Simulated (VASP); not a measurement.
# TaWSe2S2 (an interface model) in VASP: single point with PBEsol+D4

Aim: the single point of TaWSe2S2 (an interface model) with PBEsol+D4.

All numbers are computed with VASP 6.6.1; they aren't measurements. Logs are shortened: lines on timing, memory, paths and dates and some standing lists are left out, and cuts for length are marked.

## Step 1: The cell of the first run

The cell holds layers of an interface, 6 atoms: a = 3.268 Å, b = 3.268 Å, c = 24.680 Å, α = 90.00°, β = 90.00°, γ = 120.00°.

## Step 2: Single point, PBEsol+D4

Input file INCAR:

```
ALGO = Normal
DIPOL = 0.5 0.5 0.502
EDIFF = 1E-6
ENCUT = 400
GGA = PS
GGA_COMPAT = False
IDIPOL = 3
ISIF = 2
ISMEAR = 0
IVDW = 13
LASPH = True
LCHARG = True
LDIPOL = True
LELF = True
LREAL = False
LVACPOTAV = True
LVHAR = True
LWAVE = False
NBANDS = 34
NELM = 120
NELMDL = -8
PREC = Accurate
SIGMA = 0.04
```

Input file KPOINTS:

```
k-points
0
Gamma
  12 12 1
```

Input file POSCAR:

```
TaWSe2S2
1.0
    3.2678454679      0.0000000000      0.0000000000
   -1.6339227340      2.8300371909      0.0000000000
    0.0000000000      0.0000000000     24.6800000000
Se W S Ta
2 1 2 1
Direct
    0.6666666667      0.3333333333      0.3122526808
    0.6666666667      0.3333333333      0.4477255099
    0.3333333333      0.6666666667      0.3799688020
    0.3333333333      0.6666666667      0.5614795798
    0.3333333333      0.6666666667      0.6883702422
    0.0000000000      0.0000000000      0.6247898952
```

Potentials or basis: VASP PAW PBE potentials, release 64 (Se, W_sv, S, Ta_pv).

The run is started by

```sh
cat potpaw_PBE.64/Se/POTCAR potpaw_PBE.64/W_sv/POTCAR potpaw_PBE.64/S/POTCAR potpaw_PBE.64/Ta_pv/POTCAR > POTCAR
mpirun -np 1 vasp_std > vasp.out
```

OUTCAR:

```text
EDIFF = 1E-6
   ENCUT = 400
   GGA = PS
   ISIF = 2
   ISMEAR = 0
   IVDW = 13
   LASPH = True
   LREAL = False
   NELM = 120
   NELMDL = -8
   PREC = Accurate

 ion  position               nearest neighbor table
   1  0.667  0.333  0.312-   3 2.52   3 2.52   3 2.52
   2  0.667  0.333  0.448-   3 2.52   3 2.52   3 2.52
   3  0.333  0.667  0.380-   1 2.52   1 2.52   1 2.52   2 2.52   2 2.52   2 2.52
   4  0.333  0.667  0.561-   6 2.45   6 2.45   6 2.45
   5  0.333  0.667  0.688-   6 2.45   6 2.45   6 2.45
   6  0.000  0.000  0.625-   4 2.45   4 2.45   4 2.45   5 2.45   5 2.45   5 2.45

  LATTYP: Found a hexagonal cell.
 ALAT       =     3.2678454679
 C/A-ratio  =     7.5523767089

  Lattice vectors:

 A1 = (   3.2678454679,   0.0000000000,   0.0000000000)
 A2 = (  -1.6339227340,   2.8300371909,   0.0000000000)
 A3 = (   0.0000000000,   0.0000000000,  24.6800000000)

Analysis of symmetry for initial positions (statically):
=====================================================================
 Subroutine PRICEL returns:
 Original cell was already a primitive cell.

 Routine SETGRP: Setting up the symmetry group for a
 hexagonal supercell.

 Subroutine GETGRP returns: Found  6 space group operations
 (whereof  6 operations were pure point group operations)
 out of a pool of 24 trial point group operations.

The static configuration has the point symmetry C_3v.

Analysis of symmetry for dynamics (positions and initial velocities):
=====================================================================
 Subroutine PRICEL returns:
 Original cell was already a primitive cell.

 Routine SETGRP: Setting up the symmetry group for a
 hexagonal supercell.

 Subroutine GETGRP returns: Found  6 space group operations
 (whereof  6 operations were pure point group operations)
 out of a pool of 24 trial point group operations.

The dynamic configuration has the point symmetry C_3v.

 Subroutine INISYM returns: Found  6 space group operations
 (whereof  6 operations are pure point group operations),
 and found     1 'primitive' translations

----------------------------------------------------------------------------------------

                                     Primitive cell

  volume of cell :     228.2437

  direct lattice vectors                    reciprocal lattice vectors
     3.267845468  0.000000000  0.000000000     0.306012022  0.176676123  0.000000000
    -1.633922734  2.830037191  0.000000000     0.000000000  0.353352247  0.000000000
     0.000000000  0.000000000 24.680000000     0.000000000  0.000000000  0.040518639

  length of vectors
     3.267845468  3.267845468 24.680000000     0.353352247  0.353352247  0.040518639

  position of ions in fractional coordinates (direct lattice)
     0.666666667  0.333333333  0.312252681
     0.666666667  0.333333333  0.447725510
     0.333333333  0.666666667  0.379968802
     0.333333333  0.666666667  0.561479580
     0.333333333  0.666666667  0.688370242
     0.000000000  0.000000000  0.624789895

  ion indices of the primitive-cell ions
   primitive index   ion index
                 1           1
                 2           2
                 3           3
                 4           4
                 5           5
                 6           6

----------------------------------------------------------------------------------------

 KPOINTS: k-points

Automatic generation of k-mesh.
 Grid dimensions read from file:
 generate k-points for:   12   12    1

 Generating k-lattice:

  Cartesian coordinates                     Fractional coordinates (reciprocal lattice)
     0.025501002  0.014723010  0.000000000     0.083333333 -0.000000000  0.000000000
     0.000000000  0.029446021  0.000000000     0.000000000  0.083333333  0.000000000
     0.000000000  0.000000000  0.040518639     0.000000000  0.000000000  1.000000000

  Length of vectors
     0.029446021  0.029446021  0.040518639

  Shift w.r.t. Gamma in fractional coordinates (k-lattice)
     0.000000000  0.000000000  0.000000000

 Subroutine IBZKPT returns following result:
 ===========================================

 Found     19 irreducible k-points:

 Following reciprocal coordinates:
            Coordinates               Weight
  0.000000  0.000000  0.000000      1.000000
  0.083333  0.000000  0.000000      6.000000
  0.166667  0.000000  0.000000      6.000000
  0.250000  0.000000  0.000000      6.000000
  0.333333  0.000000  0.000000      6.000000
  0.416667  0.000000  0.000000      6.000000
[... 11 lines left out ...]
  0.333333  0.250000  0.000000     12.000000
  0.333333  0.333333  0.000000      2.000000
   k-points           NKPTS =     19   k-points in BZ     NKDIM =     19   number of bands    NBANDS=     34
   number of dos      NEDOS =    301   number of ions     NIONS =      6
   total plane-waves  NPLWV =  93312
   dimension x,y,z NGX =    24 NGY =   24 NGZ =  162
   dimension x,y,z NGXF=    48 NGYF=   48 NGZF=  324
   ions per type =               2   1   2   1
   NGX,Y,Z   is equivalent  to a cutoff of  12.21, 12.21, 10.91 a.u.
   NGXF,Y,Z  is equivalent  to a cutoff of  24.42, 24.42, 21.82 a.u.
 SYSTEM =  unknown system
   PREC   = accura    normal or accurate (medium, high low for compatibility)
   ISTART =      0    job   : 0-new  1-cont  2-samecut
   ICHARG =      2    charge: 1-file 2-atom 10-const
   ISPIN  =      1    spin polarized calculation?
   LNONCOLLINEAR =      F non collinear calculations
   LSORBIT =      F    spin-orbit coupling
   LASPH  =      T    aspherical Exc in radial PAW
   ENCUT  =  400.0 eV  29.40 Ry    5.42 a.u.   5.33  5.33 40.25*2*pi/ulx,y,z
   NELM   =    120;   NELMIN=  2; NELMDL= -8     # of ELM steps
   EDIFF  = 0.1E-05   stopping-criterion for ELM
   LREAL  =      F    real-space projection
   EDIFFG = 0.1E-04   stopping-criterion for IOM
   NSW    =      0    number of steps for IOM
   IBRION =     -1    ionic relax: 0-MD 1-quasi-New 2-CG
   NFREE  =      0    steps in history (QN), initial steepest desc. (CG)
   ISIF   =      2    stress and relaxation
   ISYM   =      2    0-nonsym 1-usesym 2-fastsym
   POTIM  = 0.5000    time-step for ionic-motion
   TEBEG  =    0.0;   TEEND  =   0.0 temperature during run
   PSTRESS=    0.0 pullay stress
   NELECT =      49.0000    total number of electrons
   NUPDOWN=      -1.0000    fix difference up-down
   EMIN   =  10.00;   EMAX   =-10.00  energy-range for DOS
   EFERMI =   0.00;   METHOD = LEGACY
   ISMEAR =     0;   SIGMA  =   0.04  broadening in eV -4-tet -1-fermi 0-gaus
   EFERMI_NEDOS =   21; number of points for ismear=-14 and -15
   IALGO  =     38    algorithm
   IMIX   =      4    mixing-type and parameters
     AMIX     =   0.40;   BMIX     =  1.00
     AMIX_MAG =   1.60;   BMIX_MAG =  1.00
  volume/ion in A,a.u.               =      38.04       256.71
  Fermi-wavevector in a.u.,A,eV,Ry     =   0.980258  1.852420 13.073928  0.960907
  Thomas-Fermi vector in A             =   2.111175
   LORBIT       =      0    0 simple, 1 ext, 2 COOP (PROOUT), +10 PAW based schemes
   GGA     = PS    functional components
   LHFCALC =     F    Hartree Fock is set to
   AEXX    =    0.0000 exact exchange contribution
   IVDW    =    13    specifies the selected vdW correction
   LEPSILON=     F    determine dielectric tensor
   LRPA    =     F    only Hartree local field effects (RPA)
 non-spin polarized calculation
 Gauss-broadening in eV      SIGMA  =   0.04
  energy-cutoff  :      400.00
  volume of cell :      228.24
 maximum number of plane-waves:      4197
 NGX is ok and might be reduce to    24
   NGX = 11   NGY = 11   NGZ = 81

 dipolmoment           0.000000      0.000000     -0.878696 electrons x Angstroem

 number of electron      48.9999998 magnetization

 dipolmoment           0.000000      0.000000      0.041611 electrons x Angstroem

 Free energy of the ion-electron system (eV)
  ---------------------------------------------------
  ext. energy  EPLUGINS =         0.00000000
  ---------------------------------------------------
  free energy    TOTEN  =       -47.87710011 eV

  energy without entropy =      -47.87630967  energy(sigma->0) =      -47.87670489

 E-fermi :  -0.0037     XC(G=0):  -5.8893

 val. band max:       -0.0296432906   @ k =   0.2500   0.0000   0.0000
 cond. band min:       0.0401079504   @ k =   0.3333   0.3333   0.0000
 fundamental gap:      0.0697512410
 Fermi energy:        -0.0037124973

 k-point     1 :       0.0000    0.0000    0.0000
  band No.  band energies     occupation
      1     -73.8926      2.00000
      2     -38.1531      2.00000
      3     -38.0121      2.00000
      4     -38.0121      2.00000
      5     -34.2956      2.00000
      6     -34.1436      2.00000
[... 26 lines left out ...]
     33       3.5267      0.00000
     34       4.6470      0.00000

 k-point     2 :       0.0833    0.0000    0.0000
  band No.  band energies     occupation
      1     -73.8918      2.00000
      2     -38.1498      2.00000
      3     -38.0294      2.00000
      4     -38.0161      2.00000
      5     -34.2907      2.00000
      6     -34.1694      2.00000
[... 26 lines left out ...]
     33       3.6979      0.00000
     34       4.9115      0.00000

 k-point     3 :       0.1667    0.0000    0.0000
  band No.  band energies     occupation
      1     -73.8897      2.00000
      2     -38.1407      2.00000
      3     -38.0762      2.00000
      4     -38.0271      2.00000
      5     -34.2772      2.00000
      6     -34.2394      2.00000
[... 26 lines left out ...]
     33       4.2171      0.00000
     34       5.3431      0.00000
[... 519 lines left out ...]
 k-point    18 :       0.3333    0.2500    0.0000
  band No.  band energies     occupation
      1     -73.8800      2.00000
      2     -38.2207      2.00000
      3     -38.1447      2.00000
      4     -38.0990      2.00000
      5     -34.4528      2.00000
      6     -34.3384      2.00000
[... 26 lines left out ...]
     33       5.6356      0.00000
     34       6.2580      0.00000

 k-point    19 :       0.3333    0.3333    0.0000
  band No.  band energies     occupation
      1     -73.8796      2.00000
      2     -38.2010      2.00000
      3     -38.1748      2.00000
      4     -38.0973      2.00000
      5     -34.4251      2.00000
      6     -34.3817      2.00000
[... 26 lines left out ...]
     33       5.9689      0.00000
     34       6.2220      0.00000

------------------------ aborting loop because EDIFF is reached ----------------------------------------

  DFT-D4 for vdW energy calculation

  Edisp (eV):   -1.21060

  FORCE on cell =-STRESS in cart. coord.  units (eV):
  Direction    XX          YY          ZZ          XY          YZ          ZX
  --------------------------------------------------------------------------------------
  -------------------------------------------------------------------------------------
  Total      -0.09052    -0.09052     0.23421     0.00000     0.00000     0.00000
  in kB      -0.63543    -0.63543     1.64408     0.00000     0.00000     0.00000
  external pressure =        0.12 kB  Pullay stress =        0.00 kB

 VOLUME and BASIS-vectors are now :
 -----------------------------------------------------------------------------
  energy-cutoff  :      400.00
  volume of cell :      228.24
      direct lattice vectors                 reciprocal lattice vectors
     3.267845468  0.000000000  0.000000000     0.306012022  0.176676123  0.000000000
    -1.633922734  2.830037191  0.000000000     0.000000000  0.353352247  0.000000000
     0.000000000  0.000000000 24.680000000     0.000000000  0.000000000  0.040518639

 POSITION                                       TOTAL-FORCE (eV/Angst)
 -----------------------------------------------------------------------------------
      1.63392      0.94335      7.70640         0.000000     -0.000000     -0.060395
      1.63392      0.94335     11.04987        -0.000000      0.000000      0.056935
     -0.00000      1.88669      9.37763        -0.000000      0.000000     -0.001050
     -0.00000      1.88669     13.85732        -0.000000     -0.000000     -0.019555
     -0.00000      1.88669     16.98898        -0.000000      0.000000      0.023012
      0.00000      0.00000     15.41981        -0.000000     -0.000000      0.001054
 -----------------------------------------------------------------------------------
    total drift:                                0.000000     -0.000000     -0.000076

  FREE ENERGIE OF THE ION-ELECTRON SYSTEM (eV)
  ---------------------------------------------------
  free  energy   TOTEN  =       -49.0876994947 eV

  energy  without entropy=      -49.0869090528  energy(sigma->0) =      -49.08730427

 vacuum level on the upper side and lower side of the slab         6.008         5.194
```

Run time: 4.1 min. Hardware: 1 thread of Intel Xeon 8481C, shared host; peak memory 0.37 GiB.

What came out:

```
Free energy                : -49.0877 eV
Largest force              : 0.060 eV/Å
Band gap on the k mesh     : zero (an odd number of electrons rules out a gap without spin polarisation)
Dispersion energy per atom : -0.202 eV
```

Forces in eV/Å, atoms in the order of the input:
```
Se   0.000  0.000 -0.060
Se   0.000  0.000  0.057
W    0.000  0.000 -0.001
S    0.000  0.000 -0.020
S    0.000  0.000  0.023
Ta   0.000  0.000  0.001
```

Caveat: the PAW data sets were made with another functional, which shifts forces and pressure a little; spin-orbit coupling is left out, which moves the levels of the heavy elements; an odd number of electrons without spin polarisation forces a metal; a magnetic or distorted state may lie lower.

The gap in the log of VASP goes by the Fermi energy; the results here count the filled bands.